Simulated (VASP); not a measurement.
**Si: relaxation of cell and atoms with LDA**

Crystal: Si.

```
CELL_PARAMETERS angstrom
0.00000 2.71500 2.71500
2.71500 0.00000 2.71500
2.71500 2.71500 0.00000
ATOMIC_POSITIONS crystal
Si 0.00000 0.00000 0.00000
Si 0.25000 0.25000 0.25000
```

```
Program                : VASP 6.6.1
Task                   : relaxation of cell and atoms
Functional             : LDA
Potentials or basis    : VASP PAW LDA potentials, release 64 (Si)
Cutoff                 : 500 eV
k mesh                 : 8 × 8 × 8
Occupations            : methfessel-paxton, width 0.02 eV
Spin                   : no spin polarisation
Dipole correction      : no
Further INCAR settings : ALGO = Normal; EDIFF = 1e-07; IBRION = 2; EDIFFG = -0.01; NSW = 80; ISIF = 3
```

```yaml
Relaxed_volume: 19.72 Å³/atom
Relaxed_cell: a = 3.820 Å, b = 3.820 Å, c = 3.820 Å, α = 60.00°, β = 60.00°, γ = 60.00°
Space_group_after_relaxing_to_0.1_Å: Fd-3m (No. 227)
Energy_gained_by_relaxing: 1.3 meV/atom
Ionic_steps: 3
Pressure_after_relaxing: 0.0 GPa
Band_gap_on_the_k_mesh: 0.49 eV (least direct gap 2.53 eV)
```

Step by step:
```
step  energy change (eV)  largest force (eV/Å)  pressure (GPa)  volume (Å³)
   1              0.0000                0.0000           -1.40        40.03
   2             -0.0013                0.0000            1.04        39.02
   3             -0.0026                0.0000            0.00        39.43
```

Final structure:
```xyz
2
Lattice="0.0000 2.7015 2.7015 2.7015 0.0000 2.7015 2.7015 2.7015 0.0000" Properties=species:S:1:pos:R:3 pbc="T T T"
Si    0.0000    0.0000    0.0000
Si    1.3507    1.3507    1.3507
```

Levels at points of the mesh, in eV from the valence-band top:
```tsv
k point	band 1	band 2	band 3	band 4	band 5	band 6	band 7	band 8
(0.00, 0.00, 0.00)	-12.06	0.00	0.00	0.00	2.53	2.53	2.53	3.39
(0.50, 0.00, 0.00)	-9.69	-7.06	-1.21	-1.21	1.48	3.28	3.28	7.54
(0.50, 0.50, 0.00)	-7.86	-7.86	-2.89	-2.89	0.57	0.57	10.11	10.11
```

Wall time 17 s on 1 thread of Intel Xeon 8481C (shared host), peak memory 0.13 GiB.

A k mesh can miss the band edges.
